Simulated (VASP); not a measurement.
Runs of VASP 6.6.1 on Al3Cu. The typed cell holds 4 atoms: a = 2.756 Å, b = 2.828 Å, c = 7.588 Å, α = 89.81°, β = 89.50°, γ = 89.72°. 

```csv
k mesh,gap on the mesh (eV),pressure (GPa),largest force (eV/Å)
2 × 2 × 1,none,1.6,0.31
6 × 6 × 2,none,-1.9,0.73
4 × 4 × 2,none,-1.3,0.33
1 × 1 × 1,-,(a),7.22
```

Alike in all rows: task single point; level r2SCAN; potentials or basis VASP PAW PBE potentials, release 64 (Al, Cu); no spin polarisation; cell as given; cutoff (eV) 520; smearing gaussian 0.1 eV.

Q: Fill in the values left out.

A: (a) -16.9.

Caveats: all runs use coarse meshes; the PAW data sets were made with another functional, which shifts forces and pressure a little.

A gap of «none» marks levels without a gap at the run's occupations.

Run times: 4 timed runs behind this (r2SCAN single point; inputs of 4 atoms) needed 45 s to 3 min of wall time each, on one MPI rank of Intel Xeon 8259CL. The hosts were shared, so the times are rough.
